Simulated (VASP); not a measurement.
# TiAl (P4/mmm) in VASP: notebook

Runs on TiAl. Level: LDA. Tasks: single point.

Program: VASP 6.6.1. These are calculated values, not measurements. Logs are shortened: lines on timing, memory, paths and dates and some standing lists are left out, and cuts for length are marked.

## 1. The cell of the first run

It takes space group P4/mmm (No. 123, tetragonal). The conventional cell has a = 3.040 Å, b = 3.040 Å, c = 3.398 Å, α = 90.00°, β = 90.00°, γ = 90.00°. Ti (site symmetry 4/mmm) has 8 Al at 2.74 Å and 6 Ti at 3.04 to 3.40 Å within 3.6 Å. Al (site symmetry 4/mmm) has 8 Ti at 2.74 Å and 6 Al at 3.04 to 3.40 Å within 3.6 Å.

## 2. Single point, LDA (15.70 Å³/atom)

The input, INCAR:

```
SYSTEM = TiAl
ALGO = Fast
EDIFF = 1E-6
ENCUT = 520
ISIF = 2
ISMEAR = 0
LASPH = .True.
LCHARG = .False.
LREAL = .False.
LWAVE = .False.
NBANDS = 14
NELM = 60
PREC = Accurate
SIGMA = 0.15
```

The input, KPOINTS:

```
k-points
0
Gamma
  16 16 16
  0 0 0
```

The input, POSCAR:

```
TiAl
1.0
    3.0401554582      0.0000000000      0.0000000000
    0.0000000000      3.0401554582      0.0000000000
    0.0000000000      0.0000000000      3.3979817557
Ti Al
1 1
Direct
    0.0000000000      0.0000000000      0.0000000000
    0.5000000000      0.5000000000      0.5000000000
```

Potentials or basis: VASP PAW LDA potentials, release 64 (Ti_sv, Al).

On the command line:

```
$ cat potpaw_LDA.64/Ti_sv/POTCAR potpaw_LDA.64/Al/POTCAR > POTCAR
$ mpirun -np 1 vasp_std > vasp.out
```

OUTCAR:

```text
SYSTEM = TiAl
   EDIFF = 1E-6
   ENCUT = 520
   ISIF = 2
   ISMEAR = 0
   LASPH = .True.
   LREAL = .False.
   NELM = 60
   PREC = Accurate

 ion  position               nearest neighbor table
   1  0.000  0.000  0.000-   2 2.74   2 2.74   2 2.74   2 2.74   2 2.74   2 2.74   2 2.74   2 2.74

   2  0.500  0.500  0.500-   1 2.74   1 2.74   1 2.74   1 2.74   1 2.74   1 2.74   1 2.74   1 2.74

  LATTYP: Found a simple tetragonal cell.
 ALAT       =     3.0401554582
 C/A-ratio  =     1.1177000000

  Lattice vectors:

 A1 = (   3.0401554582,   0.0000000000,   0.0000000000)
 A2 = (   0.0000000000,   3.0401554582,   0.0000000000)
 A3 = (   0.0000000000,   0.0000000000,   3.3979817557)

Analysis of symmetry for initial positions (statically):
=====================================================================
 Subroutine PRICEL returns:
 Original cell was already a primitive cell.

 Routine SETGRP: Setting up the symmetry group for a
 simple tetragonal supercell.

 Subroutine GETGRP returns: Found 16 space group operations
 (whereof 16 operations were pure point group operations)
 out of a pool of 16 trial point group operations.

The static configuration has the point symmetry D_4h.

Analysis of symmetry for dynamics (positions and initial velocities):
=====================================================================
 Subroutine PRICEL returns:
 Original cell was already a primitive cell.

 Routine SETGRP: Setting up the symmetry group for a
 simple tetragonal supercell.

 Subroutine GETGRP returns: Found 16 space group operations
 (whereof 16 operations were pure point group operations)
 out of a pool of 16 trial point group operations.

The dynamic configuration has the point symmetry D_4h.

 Subroutine INISYM returns: Found 16 space group operations
 (whereof 16 operations are pure point group operations),
 and found     1 'primitive' translations

----------------------------------------------------------------------------------------

                                     Primitive cell

  volume of cell :      31.4060

  direct lattice vectors                    reciprocal lattice vectors
     3.040155458  0.000000000  0.000000000     0.328930548  0.000000000  0.000000000
     0.000000000  3.040155458  0.000000000     0.000000000  0.328930548  0.000000000
     0.000000000  0.000000000  3.397981756     0.000000000  0.000000000  0.294292339

  length of vectors
     3.040155458  3.040155458  3.397981756     0.328930548  0.328930548  0.294292339

  position of ions in fractional coordinates (direct lattice)
     0.000000000  0.000000000  0.000000000
     0.500000000  0.500000000  0.500000000

  ion indices of the primitive-cell ions
   primitive index   ion index
                 1           1
                 2           2

----------------------------------------------------------------------------------------

 KPOINTS: k-points

Automatic generation of k-mesh.
 Grid dimensions read from file:
 generate k-points for:   16   16   16

 Generating k-lattice:

  Cartesian coordinates                     Fractional coordinates (reciprocal lattice)
     0.020558159  0.000000000  0.000000000     0.062500000  0.000000000  0.000000000
     0.000000000  0.020558159  0.000000000     0.000000000  0.062500000  0.000000000
     0.000000000  0.000000000  0.018393271     0.000000000  0.000000000  0.062500000

  Length of vectors
     0.020558159  0.020558159  0.018393271

  Shift w.r.t. Gamma in fractional coordinates (k-lattice)
     0.000000000  0.000000000  0.000000000

 Subroutine IBZKPT returns following result:
 ===========================================

 Found    405 irreducible k-points:

 Following reciprocal coordinates:
            Coordinates               Weight
  0.000000  0.000000  0.000000      1.000000
  0.062500  0.000000  0.000000      4.000000
  0.125000  0.000000  0.000000      4.000000
  0.187500  0.000000  0.000000      4.000000
  0.250000  0.000000  0.000000      4.000000
  0.312500  0.000000  0.000000      4.000000
[... 16 lines left out ...]
  0.437500  0.125000  0.000000      8.000000
  0.500000  0.125000  0.000000      4.000000
 [... further k-points ...]
   k-points           NKPTS =    405   k-points in BZ     NKDIM =    405   number of bands    NBANDS=     14
   number of dos      NEDOS =    301   number of ions     NIONS =      2
   total plane-waves  NPLWV =  16128
   dimension x,y,z NGX =    24 NGY =   24 NGZ =   28
   dimension x,y,z NGXF=    48 NGYF=   48 NGZF=   56
   ions per type =               1   1
   NGX,Y,Z   is equivalent  to a cutoff of  13.12, 13.12, 13.70 a.u.
   NGXF,Y,Z  is equivalent  to a cutoff of  26.25, 26.25, 27.40 a.u.
 SYSTEM =  TiAl
   PREC   = accura    normal or accurate (medium, high low for compatibility)
   ISTART =      0    job   : 0-new  1-cont  2-samecut
   ICHARG =      2    charge: 1-file 2-atom 10-const
   ISPIN  =      1    spin polarized calculation?
   LNONCOLLINEAR =      F non collinear calculations
   LSORBIT =      F    spin-orbit coupling
   LASPH  =      T    aspherical Exc in radial PAW
   ENCUT  =  520.0 eV  38.22 Ry    6.18 a.u.   5.65  5.65  6.32*2*pi/ulx,y,z
   NELM   =     60;   NELMIN=  2; NELMDL= -5     # of ELM steps
   EDIFF  = 0.1E-05   stopping-criterion for ELM
   LREAL  =      F    real-space projection
   EDIFFG = 0.1E-04   stopping-criterion for IOM
   NSW    =      0    number of steps for IOM
   IBRION =     -1    ionic relax: 0-MD 1-quasi-New 2-CG
   NFREE  =      0    steps in history (QN), initial steepest desc. (CG)
   ISIF   =      2    stress and relaxation
   ISYM   =      2    0-nonsym 1-usesym 2-fastsym
   POTIM  = 0.5000    time-step for ionic-motion
   TEBEG  =    0.0;   TEEND  =   0.0 temperature during run
   PSTRESS=    0.0 pullay stress
   NELECT =      15.0000    total number of electrons
   NUPDOWN=      -1.0000    fix difference up-down
   EMIN   =  10.00;   EMAX   =-10.00  energy-range for DOS
   EFERMI =   0.00;   METHOD = LEGACY
   ISMEAR =     0;   SIGMA  =   0.15  broadening in eV -4-tet -1-fermi 0-gaus
   EFERMI_NEDOS =   21; number of points for ismear=-14 and -15
   IALGO  =     68    algorithm
   IMIX   =      4    mixing-type and parameters
     AMIX     =   0.40;   BMIX     =  1.00
     AMIX_MAG =   1.60;   BMIX_MAG =  1.00
  volume/ion in A,a.u.               =      15.70       105.97
  Fermi-wavevector in a.u.,A,eV,Ry     =   1.279679  2.418243 22.280606  1.637578
  Thomas-Fermi vector in A             =   2.412151
   LORBIT       =      0    0 simple, 1 ext, 2 COOP (PROOUT), +10 PAW based schemes
   GGA     = CA    functional components
   LHFCALC =     F    Hartree Fock is set to
   AEXX    =    0.0000 exact exchange contribution
   IVDW    =     0    specifies the selected vdW correction
   LEPSILON=     F    determine dielectric tensor
   LRPA    =     F    only Hartree local field effects (RPA)
 non-spin polarized calculation
 RMM-DIIS sequential band-by-band and
 Gauss-broadening in eV      SIGMA  =   0.15
  energy-cutoff  :      520.00
  volume of cell :       31.41
 maximum number of plane-waves:       860
 NGX is ok and might be reduce to    24

 number of electron      15.0000003 magnetization

 Free energy of the ion-electron system (eV)
  ---------------------------------------------------
  ext. energy  EPLUGINS =         0.00000000
  ---------------------------------------------------
  free energy    TOTEN  =       -13.36765963 eV

  energy without entropy =      -13.33894085  energy(sigma->0) =      -13.35330024

 E-fermi :   8.6737     XC(G=0): -11.4116

 val. band max:        8.6704935050   @ k =   0.3125   0.1875   0.0625
 cond. band min:       8.6756828981   @ k =   0.3750   0.3125   0.0625
 fundamental gap:      0.0051893931
 Fermi energy:         8.6736850391

 k-point     1 :       0.0000    0.0000    0.0000
  band No.  band energies     occupation
      1     -47.3773      2.00000
      2     -24.0486      2.00000
      3     -23.9005      2.00000
      4     -23.9005      2.00000
      5      -0.5414      2.00000
      6       7.1134      2.00000
      7       7.4291      2.00000
      8      10.4540      0.00000
      9      10.4540      0.00000
     10      10.9481      0.00000
     11      11.4247      0.00000
     12      14.3450      0.00000
     13      14.3450      0.00000
     14      17.7313      0.00000

 k-point     2 :       0.0625    0.0000    0.0000
  band No.  band energies     occupation
      1     -47.3763      2.00000
      2     -24.0476      2.00000
      3     -23.9108      2.00000
      4     -23.8996      2.00000
      5      -0.4732      2.00000
      6       7.1418      2.00000
      7       7.4284      2.00000
      8      10.1751      0.00000
      9      10.4641      0.00000
     10      10.8523      0.00000
     11      11.7436      0.00000
     12      13.9373      0.00000
     13      14.4809      0.00000
     14      17.3323      0.00000

 k-point     3 :       0.1250    0.0000    0.0000
  band No.  band energies     occupation
      1     -47.3733      2.00000
      2     -24.0446      2.00000
      3     -23.9401      2.00000
      4     -23.8971      2.00000
      5      -0.2702      2.00000
      6       7.1971      2.00000
      7       7.4225      2.00000
      8       9.7034      0.00000
      9      10.4931      0.00000
     10      10.6083      0.00000
     11      12.3379      0.00000
     12      13.1264      0.00000
     13      14.8476      0.00000
     14      17.1877      0.00000
[... 324 lines left out ...]
 k-point    23 :       0.4375    0.1250    0.0000
  band No.  band energies     occupation
      1     -47.3475      2.00000
      2     -24.1509      2.00000
      3     -24.0183      2.00000
      4     -23.9152      2.00000
      5       2.7007      2.00000
      6       4.5322      2.00000
      7       8.2245      1.99998
      8       8.3131      1.99932
      9       9.0485      0.00041
     10      10.3516      0.00000
     11      12.1715      0.00000
     12      15.4882      0.00000
     13      16.5090      0.00000
     14      16.8972      0.00000

 k-point    24 :       0.5000    0.1250    0.0000
  band No.  band energies     occupation
      1     -47.3464      2.00000
      2     -24.1607      2.00000
      3     -24.0173      2.00000
      4     -23.9143      2.00000
      5       3.2488      2.00000
      6       3.9369      2.00000
      7       8.1762      2.00000
      8       8.4063      1.98830
      9       8.9604      0.00687
     10      10.3667      0.00000
     11      12.2388      0.00000
     12      15.4396      0.00000
     13      17.2386      0.00000
     14      17.6351      0.00000

 [... further k-points ...]

------------------------ aborting loop because EDIFF is reached ----------------------------------------

  FORCE on cell =-STRESS in cart. coord.  units (eV):
  Direction    XX          YY          ZZ          XY          YZ          ZX
  --------------------------------------------------------------------------------------
  -------------------------------------------------------------------------------------
  Total       -1.1771218     -1.1771218      0.4691055      0.0000000      0.0000000      0.0000000
  in kB      -60.0508752    -60.0508752     23.9314196      0.0000000      0.0000000      0.0000000
  external PRESSURE =     -32.0567770 kB  Pullay stress =       0.0000000 kB

 VOLUME and BASIS-vectors are now :
 -----------------------------------------------------------------------------
  energy-cutoff  :      520.00
  volume of cell :       31.41
      direct lattice vectors                 reciprocal lattice vectors
     3.040155458  0.000000000  0.000000000     0.328930548  0.000000000  0.000000000
     0.000000000  3.040155458  0.000000000     0.000000000  0.328930548  0.000000000
     0.000000000  0.000000000  3.397981756     0.000000000  0.000000000  0.294292339

 POSITION                                       TOTAL-FORCE (eV/Angst)
 -----------------------------------------------------------------------------------
      0.00000      0.00000      0.00000         0.000000      0.000000      0.000000
      1.52008      1.52008      1.69899         0.000000      0.000000      0.000000
 -----------------------------------------------------------------------------------
    total drift:                               -0.000000      0.000000      0.000000

  FREE ENERGIE OF THE ION-ELECTRON SYSTEM (eV)
  ---------------------------------------------------
  free  energy   TOTEN  =       -13.3676596324 eV

  energy  without entropy=      -13.3389408457  energy(sigma->0) =      -13.35330024
```

Wall time 6.9 min (1 thread of Intel Xeon 8259CL, shared host); peak memory 0.28 GiB.

What came out:

```yaml
Free_energy: -13.3677 eV
Pressure: -3.2 GPa
Band_gap_on_the_k_mesh: zero (an odd number of electrons rules out a gap without spin polarisation)
```

Caveat: the stress differs along the axes, from -6 to 2 GPa.

## 3. Single point, LDA (15.70 Å³/atom)

The input, INCAR:

```
SYSTEM = TiAl
PREC     = Accurate       ! precision mode
ENCUT    = 520            ! plane-wave cutoff, eV
EDIFF    = 1E-7           ! SCF threshold, eV
ISMEAR   = 0              ! smearing method
SIGMA    = 0.15           ! smearing width, eV
LREAL    = .FALSE.        ! projectors in reciprocal space
LASPH    = .TRUE.         ! aspherical terms in the spheres
NELM     = 100            ! most SCF steps
ALGO     = Fast           ! electronic algorithm
ISIF     = 2              ! what is computed and relaxed
LWAVE    = .FALSE.        ! write WAVECAR
LCHARG   = .FALSE.        ! write CHGCAR
GGA      = CA             ! functional
NBANDS   = 14             ! bands
```

The input, KPOINTS:

```
Automatic mesh
0
G
  16 16 16
  0 0 0
```

The input, POSCAR:

```
TiAl
1.0
    2.8228534422      0.0000000000      0.0000000000
    0.0000000000      2.8228534422      0.0000000000
    0.0000000000      0.0000000000      3.9412679760
Ti Al
1 1
Direct
    0.0000000000      0.0000000000      0.0000000000
    0.5000000000      0.5000000000      0.5000000000
```

Potentials or basis: VASP PAW LDA potentials, release 64 (Ti_sv, Al).

On the command line:

```
$ cat potpaw_LDA.64/Ti_sv/POTCAR potpaw_LDA.64/Al/POTCAR > POTCAR
$ mpirun -np 1 vasp_std > vasp.out
```

Wall time 9.6 min (1 thread of Intel Xeon 8259CL, shared host); peak memory 0.29 GiB.

Results (log left out):

- Free energy: -13.5825 eV
- Pressure: -3.0 GPa
- Band gap on the k mesh: zero (an odd number of electrons rules out a gap without spin polarisation)

Stress tensor (GPa, compression positive):
```
-3.88  0.00  0.00
 0.00 -3.88  0.00
 0.00  0.00 -1.35
```

Levels at points of the mesh, in eV from the Fermi level:
```tsv
k point	band 6	band 7	band 8	band 9	band 10	band 11
(0.00, 0.00, 0.00)	-1.86	-0.90	0.07	2.13	2.13	3.23
(0.50, 0.00, 0.00)	-4.62	-1.65	-0.27	1.62	2.50	4.59
(0.50, 0.50, 0.00)	-0.54	-0.53	-0.53	-0.22	-0.22	4.26
(0.00, 0.00, 0.50)	-5.24	-0.68	0.81	1.69	1.69	3.25
(0.50, 0.00, 0.50)	-2.85	-1.21	-1.11	1.52	1.69	2.21
(0.50, 0.50, 0.50)	-2.43	-2.43	1.74	2.21	2.80	4.24
```

Caveat: the cell stands under tension.

## 4. Single point, LDA (15.70 Å³/atom)

The input, INCAR:

```
ALGO = Fast ; EDIFF = 1E-6
ENCUT = 520 ; ISIF = 2
ISMEAR = 0 ; LASPH = True
LCHARG = True ; LELF = True
LREAL = False ; LVHAR = True
LWAVE = False ; NBANDS = 14
NELM = 60 ; PREC = Accurate
SIGMA = 0.15
```

The input, KPOINTS:

```
k-points
0
Gamma
  16 16 16
```

The input, POSCAR:

```
TiAl
1.0
    3.2742491969      0.0000000000      0.0000000000
    0.0000000000      3.2742491969      0.0000000000
    0.0000000000      0.0000000000      2.9294707565
Ti Al
1 1
Direct
    0.0000000000      0.0000000000      0.0000000000
    0.5000000000      0.5000000000      0.5000000000
```

On the command line:

```
$ cat potpaw_LDA.64/Ti_sv/POTCAR potpaw_LDA.64/Al/POTCAR > POTCAR
$ mpirun -np 1 vasp_std > vasp.out
```

It took 5.3 min on 1 thread of Intel Xeon 8259CL, shared host; peak memory 0.28 GiB.

The run converged. Its results:

```yaml
Free_energy: -13.3252 eV
Pressure: -2.9 GPa
Band_gap_on_the_k_mesh: zero (an odd number of electrons rules out a gap without spin polarisation)
```

Stress tensor (GPa, compression positive):
```
-2.29  0.00  0.00
 0.00 -2.29  0.00
 0.00  0.00 -4.08
```

Levels at points of the mesh, in eV from the Fermi level:
| k point | band 3 | band 4 | band 5 | band 6 | band 7 | band 8 | band 9 | band 10 | band 11 | band 12 |
| --- | --- | --- | --- | --- | --- | --- | --- | --- | --- | --- |
| (0.00, 0.00, 0.00) | -32.71 | -32.52 | -9.24 | -1.55 | -1.32 | 1.49 | 2.13 | 2.13 | 3.60 | 3.60 |
| (0.50, 0.00, 0.00) | -32.70 | -32.51 | -6.29 | -5.21 | -0.64 | -0.28 | 1.04 | 2.28 | 2.72 | 6.49 |
| (0.50, 0.50, 0.00) | -32.83 | -32.50 | -5.48 | -2.32 | -2.32 | -1.58 | 1.37 | 1.37 | 2.55 | 4.12 |
| (0.00, 0.00, 0.50) | -32.67 | -32.67 | -5.17 | -4.93 | -0.29 | -0.20 | -0.20 | 1.88 | 3.98 | 6.71 |
| (0.50, 0.00, 0.50) | -32.80 | -32.66 | -4.72 | -2.07 | -1.39 | -1.28 | 0.33 | 0.62 | 2.90 | 5.00 |
| (0.50, 0.50, 0.50) | -32.78 | -32.78 | -3.06 | -3.04 | -3.04 | 0.85 | 2.69 | 3.01 | 3.01 | 3.20 |

## 5. Summary

```csv
cell,further INCAR settings,gap on the mesh (eV),pressure (GPa)
"a = 3.040, b = 3.040, c = 3.398 Å, 2 atoms",ALGO = Fast; EDIFF = 1e-06; NBANDS = 14,none,-3.2
"a = 2.823, b = 2.823, c = 3.941 Å, 2 atoms",ALGO = Fast; EDIFF = 1e-07; NBANDS = 14,none,-3.0
"a = 3.274, b = 3.274, c = 2.929 Å, 2 atoms",ALGO = Fast; EDIFF = 1e-06; NBANDS = 14,none,-2.9
```

Alike in all rows: task single point; level LDA; potentials or basis VASP PAW LDA potentials, release 64 (Ti_sv, Al); no spin polarisation; k mesh 16 × 16 × 16; cutoff (eV) 520; smearing gaussian 0.15 eV.

Caveats: the stress differs along the axes, from -6 to 2 GPa (at least some runs); the cell stands under tension (at least some runs).

Absolute energies hang on the potentials; compare differences alone.
